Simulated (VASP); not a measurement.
ZrC:

```
CELL_PARAMETERS angstrom
0.00000 2.35021 2.35021
2.35021 0.00000 2.35021
2.35021 2.35021 0.00000
ATOMIC_POSITIONS crystal
Zr 0.50000 0.50000 0.50000
C 0.00000 0.00000 0.00000
```

```yaml
Program: VASP 6.6.1
Task: relaxation of cell and atoms
Functional: LDA
Potentials_or_basis: VASP PAW LDA potentials, release 64 (Zr_sv, C)
Cutoff: 600 eV
k_mesh: 8 × 8 × 8
Occupations: gaussian, width 0.1 eV
Spin: no spin polarisation
```

At the start: pressure -8.2 GPa; volume 12.98 Å³/atom.

Q: Where does the relaxation end?

A: Over 3 steps the energy falls by 11.9 meV/atom and the volume is 12.54 Å³/atom (-3.4 %); space group Fm-3m (No. 225, to 0.1 Å) before and after.

Step by step:
```tsv
step	energy change (eV)	largest force (eV/Å)	pressure (GPa)	volume (Å³)
1	0.0000	0.0000	-8.17	25.96
2	0.0525	0.0000	17.19	23.55
3	-0.0239	0.0000	-0.16	25.07
```

Final structure:
```yaml
crystal:
  lattice:
    - [0.00000, 2.32296, 2.32296]
    - [2.32296, 0.00000, 2.32296]
    - [2.32296, 2.32296, 0.00000]
  atoms:
    - { symbol: Zr, position: [0.50000, 0.50000, 0.50000] }
    - { symbol: C, position: [0.00000, 0.00000, 0.00000] }
```

The LDA cell relaxation behind this (2 atoms in its input) took 16 s on one MPI rank of Intel Xeon 8481C. Command: `mpirun -np 1 vasp_std > vasp.out`. The host was shared with other jobs, which can slow a run.
